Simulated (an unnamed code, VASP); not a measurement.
# Two plane-wave programs on RbAl2O3

The input INCAR:

```
ALGO     = Normal         # electronic algorithm
EDIFF    = 1E-7           # SCF threshold, eV
EDIFFG   = -0.04          # ionic threshold
ENCUT    = 600            # plane-wave cutoff, eV
GGA      = PE             # functional
GGA_COMPAT= F            
IBRION   = 2              # ionic algorithm
ISIF     = 3              # what is computed and relaxed
ISMEAR   = 0              # smearing method
LASPH    = T              # aspherical terms in the spheres
LCHARG   = F              # write CHGCAR
LREAL    = F              # projectors in reciprocal space
LWAVE    = F              # write WAVECAR
NELM     = 120            # most SCF steps
NELMIN   = 4            
NSW      = 90             # ionic steps
PREC     = Accurate       # precision mode
SIGMA    = 0.1            # smearing width, eV
```

KPOINTS

```
k-points
0
Gamma
  6 6 8
```

POSCAR

```
RbAl2O3
1.0
    4.7452861300      0.0000000000      0.0000000000
   -2.3726430600      4.1095383300      0.0000000000
    0.0000000000      0.0000000000      2.4760987800
Rb Al O
1 2 3
Direct
    0.0000000000      0.0000000000      0.5000000000
    0.3333333300      0.6666666700      0.5000000000
    0.6666666700      0.3333333300      0.5000000000
    0.5000000000      0.5000000000      0.0000000000
    0.0000000000      0.5000000000      0.0000000000
    0.5000000000      0.0000000000      0.0000000000
```

Input for the unnamed code:

```yaml
crystal:
  lattice:
    - [4.74528613, 0.0, 0.0]
    - [-2.37264306, 4.10953833, 0.0]
    - [0.0, 0.0, 2.47609878]
  atoms:
    - { symbol: Rb, position: [0.0, 0.0, 0.5] }
    - { symbol: Al, position: [0.33333333, 0.66666667, 0.5] }
    - { symbol: Al, position: [0.66666667, 0.33333333, 0.5] }
    - { symbol: O, position: [0.5, 0.5, 0.0] }
    - { symbol: O, position: [0.0, 0.5, 0.0] }
    - { symbol: O, position: [0.5, 0.0, 0.0] }
basis:
  ecutwfc: 420
kpoints:
  mp_grid: { grid: [6, 6, 8] }
hamiltonian:
  xc: pbe
scf:
  occupations: { method: gaussian, width: 0.1 }
  lower_state_search: "off"
output:
  forces: true
  stress: true
  eigenvalues: true
relax:
  adjacent_minimum: "off"
  f_tol: 0.04
  max_steps: 70
  cell: { stress_tol: 0.4 }
```

Alike in both runs: task relaxation of cell and atoms; functional PBE; k mesh 6 × 6 × 8; occupations gaussian, width 0.1 eV; no spin polarisation.

```csv
,VASP,unnamed code
version,VASP 6.6.1,unnamed code
potentials or method,"VASP PAW PBE potentials, release 64 (Rb_sv, Al, O), cutoff 600 eV","scalar-relativistic, plane waves, PAW"
valence electrons in the cell,33,33
```

```tsv
	VASP	unnamed code	unnamed code less VASP
gap on the k mesh at the Fermi level, each at its own relaxed structure (eV)	none	none	-
relaxed volume (Å³/atom)	12.20	12.28	+0.083
relaxed cell length with the largest relative difference (Å)	5.515	5.531	+0.0160
```

A gap of «none» marks a metal or a gap that the smearing closes.

Noted on VASP's run: the volume moved by over 15 %.

How long it took:

- unnamed code: 60 s of wall time on 1 thread of an Arm Neoverse N1, started by `dft run input.yaml --threads 1 --pin off --max-ram 2048MiB --backend cpu --events-out ev --progress --plain --runs-dir out`.

Each run was timed once on a shared host, so it is rough. The unnamed code's time covers its whole relaxation, of 11 steps. The unnamed code was a development build.
